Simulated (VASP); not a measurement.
# HgTe (I-4m2) in VASP: single point with HSE06

Aim: the single point of HgTe with HSE06.

All numbers are computed with VASP 6.6.1; they aren't measurements. Logs are shortened: lines on timing, memory, paths and dates and some standing lists are left out, and cuts for length are marked.

## Step 1: The cell of the first run

Symmetry: I-4m2, No. 119, tetragonal system. The conventional cell has a = 6.091 Å, b = 6.091 Å, c = 3.119 Å, α = 90.00°, β = 90.00°, γ = 90.00°. Hg (site symmetry -4m2) has 2 Hg at 3.12 Å and 8 Te at 3.14 to 3.84 Å within 4.1 Å. Within 4.1 Å of Te (site symmetry -4m2) lie 2 Te at 3.12 Å and 8 Hg at 3.14 to 3.84 Å.

## Step 2: Single point, HSE06, non-collinear spin, zero start, spin-orbit coupling

The input, POSCAR:

```
HgTe
1.0
   -3.0456030000      3.0456030000      1.5594100000
    3.0456030000     -3.0456030000      1.5594100000
    3.0456030000      3.0456030000     -1.5594100000
Hg Te
1 1
Direct
    0.7500000000      0.2500000000      0.5000000000
    0.0000000000      0.0000000000      0.0000000000
```

The input, INCAR.step1:

```
SYSTEM = HgTe
PREC = Accurate ; ENCUT = 520
EDIFF = 1E-5 ; ISMEAR = -1
SIGMA = 0.05 ; LREAL = .FALSE.
LASPH = .TRUE. ; NELM = 150
ALGO = Normal ; ISIF = 2
LWAVE = .TRUE. ; LCHARG = .FALSE.
LNONCOLLINEAR = .TRUE. ; MAGMOM = 0 0 0 0 0 0
LORBIT = 11 ; LSORBIT = .TRUE.
GGA_COMPAT = .FALSE. ; LORBMOM = .TRUE.
GGA = PE ; NBANDS = 30
KPAR = 2
```

The input, INCAR.step2:

```
SYSTEM = HgTe
PREC = Accurate ; ENCUT = 520
EDIFF = 1E-6 ; ISMEAR = -1
SIGMA = 0.05 ; LREAL = .FALSE.
LASPH = .TRUE. ; NELM = 150
ALGO = Normal ; ISIF = 2
LWAVE = .FALSE. ; LCHARG = .FALSE.
LNONCOLLINEAR = .TRUE. ; MAGMOM = 0 0 0 0 0 0
LORBIT = 11 ; LSORBIT = .TRUE.
GGA_COMPAT = .FALSE. ; LORBMOM = .TRUE.
GGA = PE ; LHFCALC = .TRUE.
HFSCREEN = 0.2079 ; PRECFOCK = Normal
ISTART = 1 ; NBANDS = 30
KPAR = 2
```

The input, KPOINTS:

```
Automatic mesh
0
G
  4 4 4
  0 0 0
```

Potentials or basis: VASP PAW PBE potentials, release 64 (Hg, Te).

Launch:

```console
$ cat potpaw_PBE.64/Hg/POTCAR potpaw_PBE.64/Te/POTCAR > POTCAR
$ cp INCAR.step1 INCAR
$ mpirun -np 2 vasp_ncl > vasp.out
$ cp INCAR.step2 INCAR
$ mpirun -np 2 vasp_ncl > vasp.out
```

OUTCAR:

```text
SYSTEM = HgTe
   PREC = Accurate
   ENCUT = 520
   EDIFF = 1E-6
   ISMEAR = -1
   LREAL = .FALSE.
   LASPH = .TRUE.
   NELM = 150
   ISIF = 2
   LNONCOLLINEAR = .TRUE.
   LORBIT = 11
   LSORBIT = .TRUE.
   GGA = PE
   LHFCALC = .TRUE.
   HFSCREEN = 0.2079
   PRECFOCK = Normal
   ISTART = 1

 ion  position               nearest neighbor table
   1  0.750  0.250  0.500-   2 3.14   2 3.14   2 3.14   2 3.14
   2  0.000  0.000  0.000-   1 3.14   1 3.14   1 3.14   1 3.14

  LATTYP: Found a body centered tetragonal cell.
 ALAT       =     6.0912060000
 C/A-ratio  =     0.5120201156

  Lattice vectors:

 A1 = (  -3.0456030000,   3.0456030000,   1.5594100000)
 A2 = (   3.0456030000,  -3.0456030000,   1.5594100000)
 A3 = (   3.0456030000,   3.0456030000,  -1.5594100000)

Analysis of symmetry for initial positions (statically):
=====================================================================
 Subroutine PRICEL returns:
 Original cell was already a primitive cell.

 Routine SETGRP: Setting up the symmetry group for a
 body centered tetragonal supercell.

 Subroutine GETGRP returns: Found  8 space group operations
 (whereof  8 operations were pure point group operations)
 out of a pool of 16 trial point group operations.

The static configuration has the point symmetry D_2d.

Analysis of symmetry for dynamics (positions and initial velocities):
=====================================================================
 Subroutine PRICEL returns:
 Original cell was already a primitive cell.

 Routine SETGRP: Setting up the symmetry group for a
 body centered tetragonal supercell.

 Subroutine GETGRP returns: Found  8 space group operations
 (whereof  8 operations were pure point group operations)
 out of a pool of 16 trial point group operations.

The dynamic configuration has the point symmetry D_2d.

Analysis of structural, dynamic, and magnetic symmetry:
=====================================================================
 Subroutine PRICEL returns:
 Original cell was already a primitive cell.

 Routine SETGRP: Setting up the symmetry group for a
 body centered tetragonal supercell.

 Subroutine GETGRP returns: Found  8 space group operations
 (whereof  8 operations were pure point group operations)
 out of a pool of 16 trial point group operations.

The overall configuration has the point symmetry D_2d.

 Subroutine INISYM returns: Found  8 space group operations
 (whereof  8 operations are pure point group operations),
 and found     1 'primitive' translations

----------------------------------------------------------------------------------------

                                     Primitive cell

  volume of cell :      57.8585

  direct lattice vectors                    reciprocal lattice vectors
    -3.045603000  3.045603000  1.559410000     0.000000000  0.164171102  0.320634086
     3.045603000 -3.045603000  1.559410000     0.164171102  0.000000000  0.320634086
     3.045603000  3.045603000 -1.559410000     0.164171102  0.164171102  0.000000000

  length of vectors
     4.580737366  4.580737366  4.580737366     0.360219888  0.360219888  0.232172999

  position of ions in fractional coordinates (direct lattice)
     0.750000000  0.250000000  0.500000000
     0.000000000  0.000000000  0.000000000

  ion indices of the primitive-cell ions
   primitive index   ion index
                 1           1
                 2           2

----------------------------------------------------------------------------------------

 KPOINTS: Automatic mesh

Automatic generation of k-mesh.
 Grid dimensions read from file:
 generate k-points for:    4    4    4

 Generating k-lattice:

  Cartesian coordinates                     Fractional coordinates (reciprocal lattice)
     0.000000000  0.041042775  0.080158521     0.250000000  0.000000000  0.000000000
     0.041042775  0.000000000  0.080158521     0.000000000  0.250000000  0.000000000
     0.041042775  0.041042775  0.000000000     0.000000000  0.000000000  0.250000000

[... 97 lines left out ...]

 Free energy of the ion-electron system (eV)
  ---------------------------------------------------
  ext. energy  EPLUGINS =         0.00000000
  ---------------------------------------------------
  free energy    TOTEN  =        -4.55480166 eV

  energy without entropy =       -4.55004386  energy(sigma->0) =       -4.55242276

 E-fermi :   3.9898     XC(G=0):  -8.1729

 val. band max:        3.9692500578   @ k =  -0.2500   0.2500   0.0000
 cond. band min:       4.0180415999   @ k =  -0.2500   0.2500   0.0000
 fundamental gap:      0.0487915421
 Fermi energy:         3.9897502052

 k-point     1 :       0.0000    0.0000    0.0000
  band No.  band energies     occupation
      1      -9.4443      1.00000
      2      -9.4443      1.00000
      3      -5.3816      1.00000
      4      -5.3816      1.00000
      5      -5.0813      1.00000
      6      -5.0813      1.00000
[... 517 lines left out ...]
     29      18.2392      0.00000
     30      18.2392      0.00000

------------------------ aborting loop because EDIFF is reached ----------------------------------------

  FORCE on cell =-STRESS in cart. coord.  units (eV):
  Direction    XX          YY          ZZ          XY          YZ          ZX
  --------------------------------------------------------------------------------------
  -------------------------------------------------------------------------------------
  Total       -2.2370714     -2.2370714      1.8188314      0.0000000      0.0000000      0.0000000
  in kB      -61.9474643    -61.9474643     50.3658459      0.0000000      0.0000000      0.0000000
  external PRESSURE =     -24.5096942 kB  Pullay stress =       0.0000000 kB

 VOLUME and BASIS-vectors are now :
 -----------------------------------------------------------------------------
  energy-cutoff  :      520.00
  volume of cell :       57.86
      direct lattice vectors                 reciprocal lattice vectors
    -3.045603000  3.045603000  1.559410000     0.000000000  0.164171102  0.320634086
     3.045603000 -3.045603000  1.559410000     0.164171102  0.000000000  0.320634086
     3.045603000  3.045603000 -1.559410000     0.164171102  0.164171102  0.000000000

 POSITION                                       TOTAL-FORCE (eV/Angst)
 -----------------------------------------------------------------------------------
      0.00000      3.04560      0.77970         0.000000     -0.000000      0.000000
      0.00000      0.00000      0.00000        -0.000000      0.000000     -0.000000
 -----------------------------------------------------------------------------------
    total drift:                               -0.000000      0.000000     -0.000003

  FREE ENERGIE OF THE ION-ELECTRON SYSTEM (eV)
  ---------------------------------------------------
  free  energy   TOTEN  =        -4.5548016583 eV

  energy  without entropy=       -4.5500438561  energy(sigma->0) =       -4.55242276

 orbital moment (x)

 # of ion     p       d       tot
 ----------------------------------------
  1        -0.000  -0.000  -0.000
  2        -0.000  -0.000  -0.000
 ----------------------------------------
           -0.000  -0.000  -0.000

 orbital moment (y)

 # of ion     p       d       tot
 ----------------------------------------
  1        -0.000  -0.000  -0.000
  2         0.000   0.000   0.000
 ----------------------------------------
           -0.000  -0.000  -0.000

 orbital moment (z)

 # of ion     p       d       tot
 ----------------------------------------
  1        -0.000   0.000   0.000
  2         0.000   0.000   0.000
 ----------------------------------------
            0.000   0.000   0.000

 Spin-Orbit-Coupling matrix elements

 Ion:    1  E_soc:     -0.5000553
 l=   1
     0.0000000    -0.0177639    -0.0189267
    -0.0177639     0.0000000    -0.0177639
    -0.0189267    -0.0177639     0.0000000
 l=   2
     0.0000000    -0.0129924     0.0000000    -0.0129924    -0.0508155
    -0.0129924     0.0000000    -0.0399972    -0.0128671    -0.0129558
     0.0000000    -0.0399972     0.0000000    -0.0399972     0.0000000
    -0.0129924    -0.0128671    -0.0399972     0.0000000    -0.0129558
    -0.0508155    -0.0129558     0.0000000    -0.0129558     0.0000000
 l=   3
     0.0000000     0.0000000     0.0000000     0.0000000     0.0000000     0.0000000     0.0000000
     0.0000000     0.0000000     0.0000000     0.0000000     0.0000000     0.0000000     0.0000000
     0.0000000     0.0000000     0.0000000     0.0000000     0.0000000     0.0000000     0.0000000
     0.0000000     0.0000000     0.0000000     0.0000000     0.0000000     0.0000000     0.0000000
     0.0000000     0.0000000     0.0000000     0.0000000     0.0000000     0.0000000     0.0000000
     0.0000000     0.0000000     0.0000000     0.0000000     0.0000000     0.0000000     0.0000000
     0.0000000     0.0000000     0.0000000     0.0000000     0.0000000     0.0000000     0.0000000

 Ion:    2  E_soc:     -0.2337672
 l=   1
     0.0000000    -0.0375211    -0.0414619
    -0.0375211     0.0000000    -0.0375211
    -0.0414619    -0.0375211     0.0000000
 l=   2
     0.0000000    -0.0000038     0.0000000    -0.0000038    -0.0000669
    -0.0000038     0.0000000    -0.0001260    -0.0000142    -0.0000194
     0.0000000    -0.0001260     0.0000000    -0.0001260     0.0000000
    -0.0000038    -0.0000142    -0.0001260     0.0000000    -0.0000194
    -0.0000669    -0.0000194     0.0000000    -0.0000194     0.0000000
 l=   3
     0.0000000     0.0000000     0.0000000     0.0000000     0.0000000     0.0000000     0.0000000
     0.0000000     0.0000000     0.0000000     0.0000000     0.0000000     0.0000000     0.0000000
     0.0000000     0.0000000     0.0000000     0.0000000     0.0000000     0.0000000     0.0000000
     0.0000000     0.0000000     0.0000000     0.0000000     0.0000000     0.0000000     0.0000000
     0.0000000     0.0000000     0.0000000     0.0000000     0.0000000     0.0000000     0.0000000
     0.0000000     0.0000000     0.0000000     0.0000000     0.0000000     0.0000000     0.0000000
     0.0000000     0.0000000     0.0000000     0.0000000     0.0000000     0.0000000     0.0000000

 total charge

# of ion       s       p       d       tot
------------------------------------------
    1        0.749   0.239   9.397  10.385
    2        1.382   1.950   0.038   3.370
--------------------------------------------------
tot          2.131   2.189   9.436  13.755

 magnetization (x)

# of ion       s       p       d       tot
------------------------------------------
    1        0.000   0.000  -0.000   0.000
    2        0.000   0.000   0.000   0.000
--------------------------------------------------
tot          0.000   0.000  -0.000   0.000

 magnetization (y)

# of ion       s       p       d       tot
------------------------------------------
    1        0.000   0.000   0.000   0.000
    2        0.000   0.000  -0.000  -0.000
--------------------------------------------------
tot          0.000   0.000  -0.000   0.000

 magnetization (z)

# of ion       s       p       d       tot
------------------------------------------
    1       -0.000   0.000   0.000  -0.000
    2       -0.000   0.000   0.000  -0.000
--------------------------------------------------
tot         -0.000   0.000   0.000  -0.000
```

Wall time 87 min (2 MPI ranks of Intel Xeon Platinum 8259CL at 2.50GHz (Skylake/Cascade Lake), shared host); peak memory 0.52 GiB.

What came out:

- Free energy: -4.5548 eV
- Pressure: -2.5 GPa
- Net moment: 0.00 μB per cell
- Valence electrons inside the program's atomic spheres: Hg 10.38; Te 3.37

Moments on the atoms (μB; x, y, z):
```
Hg  0.00 0.00 0.00
Te  0.00 0.00 0.00
```

Caveat: the k points lie up to 0.57 Å⁻¹ apart; the PAW data sets were made with another functional, which shifts forces and pressure a little.
